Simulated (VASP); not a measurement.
Here is a VASP 6.6.1 calculation.

File INCAR:

```
SYSTEM = MgFeCl2
PREC     = Accurate       ! precision mode
ENCUT    = 600            ! plane-wave cutoff, eV
EDIFF    = 1E-6           ! SCF threshold, eV
ISMEAR   = 0              ! smearing method
SIGMA    = 0.1            ! smearing width, eV
LREAL    = .False.        ! projectors in reciprocal space
LASPH    = .True.         ! aspherical terms in the spheres
NELM     = 200            ! most SCF steps
ALGO     = Normal         ! electronic algorithm
ISIF     = 2              ! what is computed and relaxed
LWAVE    = .False.        ! write WAVECAR
LCHARG   = .False.        ! write CHGCAR
ISPIN    = 2              ! spin polarisation
MAGMOM   = 0 4 0 0        ! initial moments
LORBIT   = 11             ! projections on sites
LMAXMIX  = 4              ! l up to which the mixer works
GGA      = PE             ! functional
NBANDS   = 24             ! bands
GGA_COMPAT= .False.
```

Contents of KPOINTS:

```
regular mesh
0
Gamma
  6 6 6
  0 0 0
```

File POSCAR:

```
MgFeCl2
1.0
    1.7461587700      1.0081452400      5.0807906800
   -1.7461587700      1.0081452400      5.0807906800
    0.0000000000     -2.0162904700      5.0807906800
Mg Fe Cl
1 1 2
Direct
    0.0000000000      0.0000000000      0.0000000000
    0.5000000000      0.5000000000      0.5000000000
    0.7388339100      0.7388339100      0.7388339100
    0.2611660900      0.2611660900      0.2611660900
```

Potentials or basis: VASP PAW PBE potentials, release 64 (Mg, Fe, Cl).

Command:

```sh
$ cat potpaw_PBE.64/Mg/POTCAR potpaw_PBE.64/Fe/POTCAR potpaw_PBE.64/Cl/POTCAR > POTCAR
$ mpirun -np 1 vasp_std > vasp.out
```

(1) What does it give for the pressure?

(2) Estimate the largest force.

Results:

(1) 27.9 GPa.

(2) 2.687 eV/Å.

Caveat: the stress differs along the axes, from 24 to 30 GPa; a cell with one magnetic atom can't hold antiferromagnetic order, which such compounds often take; forces of over 1 eV/Å act on the atoms, so gaps and moduli don't describe the material at rest.

The PBE single point behind this (4 atoms in its input) took 2.8 min on one MPI rank of AMD EPYC 9R45 (Zen 5). The host was shared with other jobs.
